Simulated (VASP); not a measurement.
# Bi2Au (P1) in VASP: single point with HSE06

Aim: the single point of Bi2Au with HSE06.

Program: VASP 6.6.1. These are calculated values, not measurements. Logs are shortened: lines on timing, memory, paths and dates and some standing lists are left out, and cuts for length are marked.

## 1. The cell of the first run

The typed cell holds 6 atoms: a = 5.760 Å, b = 6.076 Å, c = 6.045 Å, α = 103.23°, β = 119.19°, γ = 61.33°.

## 2. Single point, HSE06

POSCAR

```
Bi2Au
1.0
   -0.0126965800     -0.0398376000      5.7595181000
    3.7758027600     -3.7774805500      2.8973353400
    3.7506748900      3.7396561000     -2.9137789300
Au Bi
2 4
Direct
    0.2351630000      0.0424270000      0.0027410000
    0.8054150000      0.9905600000      0.0442100000
    0.6342580000      0.5089440000      0.8193010000
    0.1831360000      0.1656860000      0.4989170000
    0.3418360000      0.5101740000      0.2116890000
    0.8121590000      0.8219390000      0.5030110000
```

INCAR.step1

```
PREC = Accurate ; ENCUT = 520
EDIFF = 1E-5 ; ISMEAR = -1
SIGMA = 0.1 ; LREAL = F
LASPH = T ; NELM = 100
ALGO = Normal ; ISIF = 2
LWAVE = T ; LCHARG = F
NBANDS = 50 ; GGA = PE
LUSENCCL = F
```

INCAR.step2

```
PREC = Accurate ; ENCUT = 520
EDIFF = 1E-6 ; ISMEAR = -1
SIGMA = 0.1 ; LREAL = F
LASPH = T ; NELM = 100
ALGO = Normal ; ISIF = 2
LWAVE = F ; LCHARG = F
GGA = PE ; LHFCALC = T
HFSCREEN = 0.2079 ; PRECFOCK = Fast
NBANDS = 50 ; ISTART = 1
LUSENCCL = F
```

KPOINTS

```
regular mesh
0
Gamma
  3 2 2
```

Potentials or basis: VASP PAW PBE potentials, release 64 (Au, Bi_d).

Launch:

```bash
$ cat potpaw_PBE.64/Au/POTCAR potpaw_PBE.64/Bi_d/POTCAR > POTCAR
$ cp INCAR.step1 INCAR
$ mpirun -np 1 vasp_std > vasp.out
$ cp INCAR.step2 INCAR
$ mpirun -np 1 vasp_std > vasp.out
```

OUTCAR:

```text
PREC = Accurate
   ENCUT = 520
   EDIFF = 1E-6
   ISMEAR = -1
   LREAL = F
   LASPH = T
   NELM = 100
   ISIF = 2
   GGA = PE
   LHFCALC = T
   HFSCREEN = 0.2079
   PRECFOCK = Fast
   ISTART = 1

 ion  position               nearest neighbor table
   1  0.235  0.042  0.003-   2 2.77   2 3.03   4 3.05   5 3.05   3 3.09   6 3.12   4 3.14   3 3.27
                             6 3.31   5 3.41
   2  0.805  0.991  0.044-   1 2.77   4 2.91   5 2.96   1 3.03   6 3.15   6 3.21   3 3.23   3 3.32
                             5 3.35   4 3.36
   3  0.634  0.509  0.819-   1 3.09   5 3.21   2 3.23   1 3.27   2 3.32   5 3.51   5 3.58   4 3.65
                             6 3.71   6 3.73   4 3.89
   4  0.183  0.166  0.499-   2 2.91   1 3.05   1 3.14   6 3.19   2 3.36   6 3.51   5 3.64   6 3.65
                             3 3.65   5 3.82   5 3.82   3 3.89
   5  0.342  0.510  0.212-   2 2.96   1 3.05   3 3.21   2 3.35   1 3.41   3 3.51   6 3.57   3 3.58
                             4 3.64   6 3.76   4 3.82   4 3.82
   6  0.812  0.822  0.503-   1 3.12   2 3.15   4 3.19   2 3.21   1 3.31   4 3.51   5 3.57   4 3.65
                             3 3.71   3 3.73   5 3.76

  LATTYP: Found a triclinic cell.
 ALAT       =     6.0450556267
 B/A-ratio  =     1.2450821168
 C/A-ratio  =     0.9527902178
 COS(alpha) =     0.0043542767
 COS(beta)  =     0.4876441471
 COS(gamma) =     0.6183881851

  Lattice vectors:

 A1 = (   3.7506748900,   3.7396561000,  -2.9137789300)
 A2 = (   7.5264776500,  -0.0378244500,  -0.0164435900)
 A3 = (   0.0126965800,   0.0398376000,  -5.7595181000)

Analysis of symmetry for initial positions (statically):
=====================================================================
 Subroutine PRICEL returns:
 Original cell was already a primitive cell.

 Routine SETGRP: Setting up the symmetry group for a
 triclinic supercell.

 Subroutine GETGRP returns: Found  1 space group operations
 (whereof  1 operations were pure point group operations)
 out of a pool of  2 trial point group operations.

The static configuration has the point symmetry C_1 .

Analysis of symmetry for dynamics (positions and initial velocities):
=====================================================================
 Subroutine PRICEL returns:
 Original cell was already a primitive cell.

 Routine SETGRP: Setting up the symmetry group for a
 triclinic supercell.

[... 102 lines left out ...]
   ISYM   =      3    0-nonsym 1-usesym 2-fastsym
   POTIM  = 0.5000    time-step for ionic-motion
   TEBEG  =    0.0;   TEEND  =   0.0 temperature during run
   PSTRESS=    0.0 pullay stress
   NELECT =      82.0000    total number of electrons
   NUPDOWN=      -1.0000    fix difference up-down
   EMIN   =  10.00;   EMAX   =-10.00  energy-range for DOS
   EFERMI =   0.00;   METHOD = LEGACY
   ISMEAR =    -1;   SIGMA  =   0.10  broadening in eV -4-tet -1-fermi 0-gaus
   EFERMI_NEDOS =   21; number of points for ismear=-14 and -15
   IALGO  =     38    algorithm
   IMIX   =      1    mixing-type and parameters
     AMIX     =   0.40;   BMIX     =  1.00
     AMIX_MAG =   1.60;   BMIX_MAG =  1.00
  volume/ion in A,a.u.               =      27.01       182.27
  Fermi-wavevector in a.u.,A,eV,Ry     =   1.304547  2.465237 23.154992  1.701844
  Thomas-Fermi vector in A             =   2.435476
   LORBIT       =      0    0 simple, 1 ext, 2 COOP (PROOUT), +10 PAW based schemes
   GGA     = PE    functional components
   LHFCALC =     T    Hartree Fock is set to
   PRECFOCK=fast      Normal, Fast or Accurate (Low or Medium for compatibility)
   ENCUT4O =  -1.0   cutoff for four orbital integrals eV
   NKREDX  =     1    reduce k-point grid by
   NKREDY  =     1    reduce k-point grid by
   NKREDZ  =     1    reduce k-point grid by
   AEXX    =    0.2500 exact exchange contribution
   HFSCREEN=    0.2079 screening length (either q_TF or 0.3 A-1)
   HFSCREENC=   0.2079 screening length for correlation (either q_TF or 0.3 A-1)
   ENCUTFOCK=  -1.0 apply spherical cutoff to Coloumb kernel
   IVDW    =     0    specifies the selected vdW correction
   LEPSILON=     F    determine dielectric tensor
   LRPA    =     F    only Hartree local field effects (RPA)
 non-spin polarized calculation
  energy-cutoff  :      520.00
  volume of cell :      162.05
 maximum number of plane-waves:      4382
 NGX is ok and might be reduce to    48
  NGX = 24; NGY = 28; NGZ = 28

 number of electron      82.0000003 magnetization

 Free energy of the ion-electron system (eV)
  ---------------------------------------------------
  ext. energy  EPLUGINS =         0.00000000
  ---------------------------------------------------
  free energy    TOTEN  =       -24.80253706 eV

  energy without entropy =      -24.75235483  energy(sigma->0) =      -24.77744595

 E-fermi :   8.0478     XC(G=0):  -8.8371

 val. band max:        7.9402783079   @ k =   0.3333   0.5000   0.5000
 cond. band min:       8.0529785449   @ k =   0.0000   0.5000   0.5000
 fundamental gap:      0.1127002369
 Fermi energy:         8.0478225453

 k-point     1 :       0.0000    0.0000    0.0000
  band No.  band energies     occupation
      1     -17.3790      2.00000
      2     -17.3439      2.00000
      3     -17.3030      2.00000
      4     -17.2929      2.00000
      5     -17.2850      2.00000
      6     -17.2782      2.00000
[... 413 lines left out ...]
     49      13.6483      0.00000
     50      13.9263      0.00000

------------------------ aborting loop because EDIFF is reached ----------------------------------------

  FORCE on cell =-STRESS in cart. coord.  units (eV):
  Direction    XX          YY          ZZ          XY          YZ          ZX
  --------------------------------------------------------------------------------------
  -------------------------------------------------------------------------------------
  Total       -1.9888480     -1.9265558      1.1668542      0.8777015      0.6487792      0.5226307
  in kB      -19.6631647    -19.0472999     11.5363504      8.6775809      6.4142928      5.1670985
  external PRESSURE =      -9.0580381 kB  Pullay stress =       0.0000000 kB

 VOLUME and BASIS-vectors are now :
 -----------------------------------------------------------------------------
  energy-cutoff  :      520.00
  volume of cell :      162.05
      direct lattice vectors                 reciprocal lattice vectors
    -0.012696580 -0.039837600  5.759518100     0.001059559  0.134948030  0.174561385
     3.775802760 -3.777480550  2.897335340     0.132194137 -0.133073758 -0.000629033
     3.750674890  3.739656100 -2.913778930     0.133542491  0.134422112  0.001224163

 POSITION                                       TOTAL-FORCE (eV/Angst)
 -----------------------------------------------------------------------------------
      0.16749     -0.15939      1.46936        -0.224325     -0.223903      0.514691
      3.89575     -3.60858      7.37997        -0.184526     -0.117847     -0.624463
      4.98655      1.11611      2.74034        -0.111885     -0.026398      0.222770
      2.49455      1.23261      0.08109         0.769490     -0.082218     -0.383487
      2.71595     -1.14915      2.83014        -0.023166      0.057634     -0.047231
      4.97980     -1.25612      5.59341        -0.225587      0.392731      0.317719
 -----------------------------------------------------------------------------------
    total drift:                               -0.000040      0.000154     -0.000532

  FREE ENERGIE OF THE ION-ELECTRON SYSTEM (eV)
  ---------------------------------------------------
  free  energy   TOTEN  =       -24.8025370607 eV

  energy  without entropy=      -24.7523548344  energy(sigma->0) =      -24.77744595
```

OUTCAR.step1:

```text
PREC = Accurate
   ENCUT = 520
   EDIFF = 1E-5
   ISMEAR = -1
   LREAL = F
   LASPH = T
[... 651 lines left out ...]
      4.98655      1.11611      2.74034        -0.017277      0.013694      0.159213
      2.49455      1.23261      0.08109         0.821291     -0.041893     -0.420172
      2.71595     -1.14915      2.83014        -0.102974      0.020370      0.012221
      4.97980     -1.25612      5.59341        -0.227096      0.390721      0.369207
 -----------------------------------------------------------------------------------
    total drift:                               -0.000569     -0.000045     -0.000596

  FREE ENERGIE OF THE ION-ELECTRON SYSTEM (eV)
  ---------------------------------------------------
  free  energy   TOTEN  =       -21.7997103033 eV

  energy  without entropy=      -21.7186823713  energy(sigma->0) =      -21.75919634
```

Run time: 17 min. Hardware: 1 × NVIDIA H100 80GB with 1 thread of Intel Xeon Platinum 8481C at 2.70GHz (Sapphire Rapids), shared host; peak memory 1.3 GiB.

What came out:

| Item | Value |
| --- | --- |
| Free energy | -24.8025 eV |
| Pressure | -0.9 GPa |
| Largest force | 0.864 eV/Å |
| Band gap on the k mesh | zero (bands 41 and 42 overlap by 1.66 eV) |

Forces on the atoms (eV/Å):
```
Au  -0.224 -0.224  0.515
Au  -0.185 -0.118 -0.624
Bi  -0.112 -0.026  0.223
Bi   0.769 -0.082 -0.383
Bi  -0.023  0.058 -0.047
Bi  -0.226  0.393  0.318
```

Caveat: the k points lie up to 0.57 Å⁻¹ apart, too coarse for converged energies and pressures of a metal; the PAW data sets were made with another functional, which shifts forces and pressure a little; spin-orbit coupling is left out, which moves the levels of the heavy elements.

The gap in the log of VASP goes by the Fermi energy; the results here count the filled bands.